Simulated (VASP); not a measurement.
# SnO2 (rutile type) (P4_2/mnm) in VASP: further runs

SnO2 (rutile type) is run at these levels: r2SCAN; tasks: single point.

All numbers are computed with VASP 6.6.1; they aren't measurements. Logs are shortened: lines on timing, memory, paths and dates and some standing lists are left out, and cuts for length are marked.

**1. The cell of the first run**

It takes space group P4_2/mnm (No. 136, tetragonal). Conventional cell: a = 4.154 Å, b = 4.154 Å, c = 3.025 Å, α = 90.00°, β = 90.00°, γ = 90.00°. Within 2.4 Å of Sn (site symmetry mmm) lie 6 O at 1.81 to 1.89 Å. O (site symmetry m2m) has 3 Sn at 1.81 to 1.89 Å and 1 O at 2.26 Å within 2.4 Å.

**2. Single point, r2SCAN (8.70 Å³/atom)**

POSCAR reads:

```
SnO2
1.0
    4.1544795227      0.0000000000      0.0000000000
    0.0000000000      4.1544795227      0.0000000000
    0.0000000000      0.0000000000      3.0252202186
Sn O
2 4
Direct
    0.0000000000      0.0000000000      0.0000000000
    0.5000000000      0.5000000000      0.5000000000
    0.3076595518      0.3076595518      0.0000000000
    0.6923404482      0.6923404482      0.0000000000
    0.8076595518      0.1923404482      0.5000000000
    0.1923404482      0.8076595518      0.5000000000
```

INCAR.step1 reads:

```
  PREC = Accurate
  ENCUT = 520
  ISMEAR = -1
  SIGMA = 0.05
  LREAL = F
  LASPH = T
  NELM = 100
  NBANDS = 35
  GGA = PE
  ALGO = Normal
  EDIFF = 1E-4
  LWAVE = T
  LCHARG = F
```

INCAR.step2 reads:

```
  PREC = Accurate
  ENCUT = 520
  EDIFF = 1E-6
  ISMEAR = -1
  SIGMA = 0.05
  LREAL = F
  LASPH = T
  NELM = 100
  ALGO = Normal
  ISIF = 2
  LWAVE = F
  LCHARG = T
  METAGGA = R2SCAN
  LMIXTAU = T
  LELF = T
  LVHAR = T
  NBANDS = 35
  ISTART = 1
```

KPOINTS reads:

```
regular mesh
0
Gamma
  7 7 10
```

Potentials or basis: VASP PAW PBE potentials, release 64 (Sn_d, O).

On the command line:

```console
$ cat potpaw_PBE.64/Sn_d/POTCAR potpaw_PBE.64/O/POTCAR > POTCAR
$ cp INCAR.step1 INCAR
$ mpirun -np 1 vasp_std > vasp.out
$ cp INCAR.step2 INCAR
$ mpirun -np 1 vasp_std > vasp.out
```

OUTCAR:

```text
PREC = Accurate
   ENCUT = 520
   EDIFF = 1E-6
   ISMEAR = -1
   LREAL = F
   LASPH = T
   NELM = 100
   ISIF = 2
   METAGGA = R2SCAN
   ISTART = 1

 ion  position               nearest neighbor table
   1  0.000  0.000  0.000-   3 1.81   4 1.81   5 1.89   6 1.89   5 1.89   6 1.89   2 3.30   2 3.30
                             2 3.30   2 3.30   2 3.30   2 3.30   2 3.30   2 3.30
   2  0.500  0.500  0.500-   5 1.81   6 1.81   3 1.89   4 1.89   3 1.89   4 1.89   1 3.30   1 3.30
                             1 3.30   1 3.30   1 3.30   1 3.30   1 3.30   1 3.30
   3  0.308  0.308  0.000-   1 1.81   2 1.89   2 1.89
   4  0.692  0.692  0.000-   1 1.81   2 1.89   2 1.89
   5  0.808  0.192  0.500-   2 1.81   1 1.89   1 1.89
   6  0.192  0.808  0.500-   2 1.81   1 1.89   1 1.89

  LATTYP: Found a simple tetragonal cell.
 ALAT       =     4.1544795227
 C/A-ratio  =     0.7281827247

  Lattice vectors:

 A1 = (   4.1544795227,   0.0000000000,   0.0000000000)
 A2 = (   0.0000000000,   4.1544795227,   0.0000000000)
 A3 = (   0.0000000000,   0.0000000000,   3.0252202186)

Analysis of symmetry for initial positions (statically):
=====================================================================
 Subroutine PRICEL returns:
 Original cell was already a primitive cell.

 Routine SETGRP: Setting up the symmetry group for a
 simple tetragonal supercell.

 Subroutine GETGRP returns: Found 16 space group operations
 (whereof  8 operations were pure point group operations)
 out of a pool of 16 trial point group operations.

The static configuration has the point symmetry D_2h.
 The point group associated with its full space group is D_4h.

Analysis of symmetry for dynamics (positions and initial velocities):
=====================================================================
 Subroutine PRICEL returns:
 Original cell was already a primitive cell.

 Routine SETGRP: Setting up the symmetry group for a
 simple tetragonal supercell.

 Subroutine GETGRP returns: Found 16 space group operations
 (whereof  8 operations were pure point group operations)
 out of a pool of 16 trial point group operations.

The dynamic configuration has the point symmetry D_2h.
 The point group associated with its full space group is D_4h.

 Subroutine INISYM returns: Found 16 space group operations
 (whereof  8 operations are pure point group operations),
 and found     1 'primitive' translations

----------------------------------------------------------------------------------------

                                     Primitive cell

  volume of cell :      52.2144

  direct lattice vectors                    reciprocal lattice vectors
     4.154479523  0.000000000  0.000000000     0.240704039  0.000000000  0.000000000
     0.000000000  4.154479523  0.000000000     0.000000000  0.240704039  0.000000000
     0.000000000  0.000000000  3.025220219     0.000000000  0.000000000  0.330554448

  length of vectors
     4.154479523  4.154479523  3.025220219     0.240704039  0.240704039  0.330554448

  position of ions in fractional coordinates (direct lattice)
     0.000000000  0.000000000  0.000000000
     0.500000000  0.500000000  0.500000000
     0.307659552  0.307659552  0.000000000
     0.692340448  0.692340448  0.000000000
     0.807659552  0.192340448  0.500000000
     0.192340448  0.807659552  0.500000000

  ion indices of the primitive-cell ions
   primitive index   ion index
                 1           1
                 2           2
                 3           3
                 4           4
                 5           5
                 6           6

----------------------------------------------------------------------------------------

 KPOINTS: regular mesh

Automatic generation of k-mesh.
 Grid dimensions read from file:
 generate k-points for:    7    7   10

 Generating k-lattice:

  Cartesian coordinates                     Fractional coordinates (reciprocal lattice)
     0.034386291  0.000000000  0.000000000     0.142857143  0.000000000  0.000000000
     0.000000000  0.034386291  0.000000000     0.000000000  0.142857143  0.000000000
     0.000000000  0.000000000  0.033055445     0.000000000  0.000000000  0.100000000

  Length of vectors
     0.034386291  0.034386291  0.033055445

  Shift w.r.t. Gamma in fractional coordinates (k-lattice)
     0.000000000  0.000000000  0.000000000

 Subroutine IBZKPT returns following result:
 ===========================================

 Found     60 irreducible k-points:

 Following reciprocal coordinates:
            Coordinates               Weight
  0.000000  0.000000  0.000000      1.000000
  0.142857  0.000000  0.000000      4.000000
  0.285714  0.000000  0.000000      4.000000
  0.428571  0.000000  0.000000      4.000000
  0.142857  0.142857  0.000000      4.000000
  0.285714  0.142857  0.000000      8.000000
[... 16 lines left out ...]
  0.285714  0.000000  0.200000      8.000000
  0.428571  0.000000  0.200000      8.000000
 [... further k-points ...]
   k-points           NKPTS =     60   k-points in BZ     NKDIM =     60   number of bands    NBANDS=     35
   number of dos      NEDOS =    301   number of ions     NIONS =      6
   total plane-waves  NPLWV =  24576
   dimension x,y,z NGX =    32 NGY =   32 NGZ =   24
   dimension x,y,z NGXF=    64 NGYF=   64 NGZF=   48
   ions per type =               2   4
   NGX,Y,Z   is equivalent  to a cutoff of  12.81, 12.81, 13.19 a.u.
   NGXF,Y,Z  is equivalent  to a cutoff of  25.61, 25.61, 26.38 a.u.
 SYSTEM =  unknown system
   PREC   = accura    normal or accurate (medium, high low for compatibility)
   ISTART =      1    job   : 0-new  1-cont  2-samecut
   ICHARG =      0    charge: 1-file 2-atom 10-const
   ISPIN  =      1    spin polarized calculation?
   LNONCOLLINEAR =      F non collinear calculations
   LSORBIT =      F    spin-orbit coupling
   LASPH  =      T    aspherical Exc in radial PAW
   ENCUT  =  520.0 eV  38.22 Ry    6.18 a.u.   7.72  7.72  5.62*2*pi/ulx,y,z
   NELM   =    100;   NELMIN=  2; NELMDL=  0     # of ELM steps
   EDIFF  = 0.1E-05   stopping-criterion for ELM
   LREAL  =      F    real-space projection
   EDIFFG = 0.1E-04   stopping-criterion for IOM
   NSW    =      0    number of steps for IOM
   IBRION =     -1    ionic relax: 0-MD 1-quasi-New 2-CG
   NFREE  =      0    steps in history (QN), initial steepest desc. (CG)
   ISIF   =      2    stress and relaxation
   ISYM   =      2    0-nonsym 1-usesym 2-fastsym
   POTIM  = 0.5000    time-step for ionic-motion
   TEBEG  =    0.0;   TEEND  =   0.0 temperature during run
   PSTRESS=    0.0 pullay stress
   NELECT =      52.0000    total number of electrons
   NUPDOWN=      -1.0000    fix difference up-down
   EMIN   =  10.00;   EMAX   =-10.00  energy-range for DOS
   EFERMI =   0.00;   METHOD = LEGACY
   ISMEAR =    -1;   SIGMA  =   0.05  broadening in eV -4-tet -1-fermi 0-gaus
   EFERMI_NEDOS =   21; number of points for ismear=-14 and -15
   IALGO  =     38    algorithm
   IMIX   =      4    mixing-type and parameters
     AMIX     =   0.40;   BMIX     =  1.00
     AMIX_MAG =   1.60;   BMIX_MAG =  1.00
  volume/ion in A,a.u.               =       8.70        58.73
  Fermi-wavevector in a.u.,A,eV,Ry     =   1.634855  3.089428 36.364976  2.672750
  Thomas-Fermi vector in A             =   2.726425
   LORBIT       =      0    0 simple, 1 ext, 2 COOP (PROOUT), +10 PAW based schemes
   METAGGA = R2SCAN    functional components
   LHFCALC =     F    Hartree Fock is set to
   AEXX    =    0.0000 exact exchange contribution
   IVDW    =     0    specifies the selected vdW correction
   LEPSILON=     F    determine dielectric tensor
   LRPA    =     F    only Hartree local field effects (RPA)
 non-spin polarized calculation
  energy-cutoff  :      520.00
  volume of cell :       52.21
 maximum number of plane-waves:      1425
 NGX is ok and might be reduce to    32

 number of electron      51.9999988 magnetization

 Free energy of the ion-electron system (eV)
  ---------------------------------------------------
  ext. energy  EPLUGINS =         0.00000000
  ---------------------------------------------------
  free energy    TOTEN  =       -77.56724650 eV

  energy without entropy =      -77.56724650  energy(sigma->0) =      -77.56724650

 E-fermi :  11.3551     XC(G=0): -14.0066

 val. band max:       10.2384974187   @ k =   0.4286   0.0000   0.4000
 cond. band min:      16.1239561690   @ k =   0.0000   0.0000   0.0000
 fundamental gap:      5.8854587502
 Fermi energy:        11.3550535723

 k-point     1 :       0.0000    0.0000    0.0000
  band No.  band energies     occupation
      1     -12.9668      2.00000
      2     -12.6917      2.00000
      3     -10.2913      2.00000
      4      -9.8358      2.00000
      5      -9.8358      2.00000
      6      -9.8015      2.00000
[... 27 lines left out ...]
     34      27.1475      0.00000
     35      28.1396      0.00000

 k-point     2 :       0.1429    0.0000    0.0000
  band No.  band energies     occupation
      1     -12.9046      2.00000
      2     -12.5859      2.00000
      3     -10.6832      2.00000
      4      -9.9594      2.00000
      5      -9.8288      2.00000
      6      -9.8279      2.00000
[... 27 lines left out ...]
     34      27.3911      0.00000
     35      27.9457      0.00000

 k-point     3 :       0.2857    0.0000    0.0000
  band No.  band energies     occupation
      1     -12.7188      2.00000
      2     -12.2928      2.00000
      3     -11.2851      2.00000
      4     -10.4262      2.00000
      5      -9.8120      2.00000
      6      -9.8097      2.00000
[... 27 lines left out ...]
     34      27.3610      0.00000
     35      27.4287      0.00000

 k-point     4 :       0.4286    0.0000    0.0000
  band No.  band energies     occupation
      1     -12.4176      2.00000
      2     -12.0912      2.00000
      3     -11.5461      2.00000
      4     -11.0426      2.00000
      5      -9.7967      2.00000
      6      -9.7954      2.00000
[... 27 lines left out ...]
     34      26.5072      0.00000
     35      26.8489      0.00000

 k-point     5 :       0.1429    0.1429    0.0000
  band No.  band energies     occupation
      1     -12.8926      2.00000
      2     -12.4379      2.00000
      3     -11.0408      2.00000
      4      -9.8512      2.00000
      5      -9.8391      2.00000
      6      -9.8087      2.00000
[... 638 lines left out ...]
 k-point    22 :       0.1429    0.0000    0.2000
  band No.  band energies     occupation
      1     -12.6491      2.00000
      2     -12.2164      2.00000
      3     -11.1706      2.00000
      4     -11.0529      2.00000
      5     -10.0559      2.00000
      6      -9.6205      2.00000
[... 27 lines left out ...]
     34      26.3429      0.00000
     35      26.3667      0.00000

 k-point    23 :       0.2857    0.0000    0.2000
  band No.  band energies     occupation
      1     -12.5146      2.00000
      2     -12.0520      2.00000
      3     -11.4557      2.00000
      4     -11.1477      2.00000
      5      -9.9041      2.00000
      6      -9.6066      2.00000
[... 27 lines left out ...]
     34      25.9966      0.00000
     35      26.4616      0.00000

 k-point    24 :       0.4286    0.0000    0.2000
  band No.  band energies     occupation
      1     -12.3005      2.00000
      2     -12.0597      2.00000
      3     -11.5205      2.00000
      4     -11.3198      2.00000
      5      -9.7244      2.00000
      6      -9.6181      2.00000
[... 27 lines left out ...]
     34      25.8218      0.00000
     35      26.1571      0.00000

 [... further k-points ...]

------------------------ aborting loop because EDIFF is reached ----------------------------------------

  FORCE on cell =-STRESS in cart. coord.  units (eV):
  Direction    XX          YY          ZZ          XY          YZ          ZX
  --------------------------------------------------------------------------------------
  -------------------------------------------------------------------------------------
  Total       47.7191789     47.7191789     48.2628037      0.0000000      0.0000000      0.0000000
  in kB     1464.2435008   1464.2435008   1480.9244060      0.0000000      0.0000000      0.0000000
  external PRESSURE =    1469.8038026 kB  Pullay stress =       0.0000000 kB

 VOLUME and BASIS-vectors are now :
 -----------------------------------------------------------------------------
  energy-cutoff  :      520.00
  volume of cell :       52.21
      direct lattice vectors                 reciprocal lattice vectors
     4.154479523  0.000000000  0.000000000     0.240704039  0.000000000  0.000000000
     0.000000000  4.154479523  0.000000000     0.000000000  0.240704039  0.000000000
     0.000000000  0.000000000  3.025220219     0.000000000  0.000000000  0.330554448

 POSITION                                       TOTAL-FORCE (eV/Angst)
 -----------------------------------------------------------------------------------
      0.00000      0.00000      0.00000         0.000000      0.000000      0.000000
      2.07724      2.07724      1.51261         0.000000      0.000000      0.000000
      1.27817      1.27817      0.00000        -0.039099     -0.039099     -0.000000
      2.87631      2.87631      0.00000         0.039099      0.039099      0.000000
      3.35541      0.79907      1.51261        -0.039099      0.039099      0.000000
      0.79907      3.35541      1.51261         0.039099     -0.039099     -0.000000
 -----------------------------------------------------------------------------------
    total drift:                               -0.000000      0.000000     -0.000000

  FREE ENERGIE OF THE ION-ELECTRON SYSTEM (eV)
  ---------------------------------------------------
  free  energy   TOTEN  =       -77.5672465049 eV

  energy  without entropy=      -77.5672465049  energy(sigma->0) =      -77.56724650
```

Wall time 3.6 min (1 thread of AMD EPYC 9R45 (Zen 5), shared host); peak memory 0.2 GiB.

What came out:

```yaml
Free_energy: -77.5672 eV
Pressure: 147.0 GPa
Largest_force: 0.055 eV/Å
Band_gap_on_the_k_mesh: 5.89 eV (least direct gap 6.22 eV)
```

Forces in eV/Å, atoms in the order of the input:
```
Sn   0.000  0.000  0.000
Sn   0.000  0.000  0.000
O   -0.039 -0.039  0.000
O    0.039  0.039  0.000
O   -0.039  0.039  0.000
O    0.039 -0.039  0.000
```

Stress tensor (GPa, compression positive):
```
146.42   0.00   0.00
  0.00 146.42   0.00
  0.00   0.00 148.09
```

Caveat: the cell stands under pressure; the PAW data sets were made with another functional, which shifts forces and pressure a little; spin-orbit coupling is left out, which moves the levels of the heavy elements.

**3. Single point, r2SCAN**

This run uses another cell than the first one, of 9.67 Å³/atom.

POSCAR reads:

```
SnO2
1.0
    4.3489726635      0.0000000000      0.0000000000
    0.0000000000      4.3489726635      0.0000000000
    0.0000000000      0.0000000000      3.0674279789
Sn O
2 4
Direct
    0.0000000000      0.0000000000      0.0000000000
    0.5000000000      0.5000000000      0.5000000000
    0.3055562469      0.3055562469      0.0000000000
    0.6944437531      0.6944437531      0.0000000000
    0.8055562469      0.1944437531      0.5000000000
    0.1944437531      0.8055562469      0.5000000000
```

INCAR.step1 is that of step 2.

INCAR.step2: that of step 2 with these lines changed.

```diff
@@ -11,7 +11,5 @@
   LWAVE = F
-  LCHARG = T
+  LCHARG = F
   METAGGA = R2SCAN
   LMIXTAU = T
-  LELF = T
-  LVHAR = T
   NBANDS = 35
```

KPOINTS is that of step 2.

Potentials or basis: VASP PAW PBE potentials, release 64 (Sn_d, O).

On the command line:

```console
$ cat potpaw_PBE.64/Sn_d/POTCAR potpaw_PBE.64/O/POTCAR > POTCAR
$ cp INCAR.step1 INCAR
$ mpirun -np 1 vasp_std > vasp.out
$ cp INCAR.step2 INCAR
$ mpirun -np 1 vasp_std > vasp.out
```

Wall time 3.7 min (1 thread of AMD EPYC 9R45 (Zen 5), shared host); peak memory 0.2 GiB.

It converged, with:

```yaml
Free_energy: -81.5985 eV
Pressure: 80.2 GPa
Largest_force: 0.018 eV/Å
Band_gap_on_the_k_mesh: 4.69 eV
```

Forces in eV/Å, atoms in the order of the input:
```
Sn   0.000  0.000  0.000
Sn   0.000  0.000  0.000
O   -0.013 -0.013  0.000
O    0.013  0.013  0.000
O   -0.013  0.013  0.000
O    0.013 -0.013  0.000
```

Stress tensor (GPa, compression positive):
```
79.95  0.00  0.00
 0.00 79.95  0.00
 0.00  0.00 80.72
```

Levels at points of the mesh, in eV from the valence-band top:
```tsv
k point	band 24	band 25	band 26	band 27	band 28	band 29
(0.00, 0.00, 0.00)	-0.90	-0.90	0.00	4.69	8.04	8.04
(0.00, 0.00, 0.50)	-2.31	-1.56	-1.56	9.95	9.95	12.32
```

Caveat: the cell stands under pressure; the PAW data sets were made with another functional, which shifts forces and pressure a little; spin-orbit coupling is left out, which moves the levels of the heavy elements.

**4. Single point, r2SCAN (9.67 Å³/atom)**

This run uses another cell than the first one, of 9.67 Å³/atom.

POSCAR is that of step 3.

INCAR.step1 reads:

```
SYSTEM = SnO2
  PREC = Accurate
  ENCUT = 520
  ISMEAR = -1
  SIGMA = 0.05
  LREAL = .False.
  LASPH = .True.
  NELM = 60
  NBANDS = 35
  GGA = PE
  ALGO = Normal
  EDIFF = 1E-4
  LWAVE = .True.
  LCHARG = .False.
```

INCAR.step2 reads:

```
SYSTEM = SnO2
  PREC = Accurate
  ENCUT = 520
  EDIFF = 1E-6
  ISMEAR = -1
  SIGMA = 0.05
  LREAL = .False.
  LASPH = .True.
  NELM = 60
  ALGO = Normal
  ISIF = 2
  LWAVE = .False.
  LCHARG = .False.
  METAGGA = R2SCAN
  LMIXTAU = .True.
  NBANDS = 35
  ISTART = 1
```

KPOINTS reads:

```
regular mesh
0
Gamma
  7 7 10
  0 0 0
```

On the command line:

```console
$ cat potpaw_PBE.64/Sn_d/POTCAR potpaw_PBE.64/O/POTCAR > POTCAR
$ cp INCAR.step1 INCAR
$ mpirun -np 1 vasp_std > vasp.out
$ cp INCAR.step2 INCAR
$ mpirun -np 1 vasp_std > vasp.out
```

It took 3.6 min on 1 thread of AMD EPYC 9R45 (Zen 5), shared host; peak memory 0.2 GiB.

Results (log left out):

| Property | Result |
| --- | --- |
| Free energy | -81.5985 eV |
| Pressure | 80.2 GPa |
| Largest force | 0.018 eV/Å |
| Band gap on the k mesh | 4.69 eV |

Forces on the atoms (eV/Å):
```
Sn   0.000  0.000  0.000
Sn   0.000  0.000  0.000
O   -0.013 -0.013  0.000
O    0.013  0.013  0.000
O   -0.013  0.013  0.000
O    0.013 -0.013  0.000
```

Stress tensor (GPa, compression positive):
```
79.95  0.00  0.00
 0.00 79.95  0.00
 0.00  0.00 80.72
```

Levels at points of the mesh, in eV from the valence-band top:
```csv
k point,band 22,band 23,band 24,band 25,band 26,band 27,band 28,band 29,band 30,band 31
"(0.00, 0.00, 0.00)",-1.08,-1.08,-0.90,-0.90,0.00,4.69,8.04,8.04,8.41,12.70
"(0.00, 0.00, 0.50)",-2.59,-2.31,-2.31,-1.56,-1.56,9.95,9.95,12.32,12.32,12.82
```

Caveat: the cell stands under pressure; the PAW data sets were made with another functional, which shifts forces and pressure a little; spin-orbit coupling is left out, which moves the levels of the heavy elements.
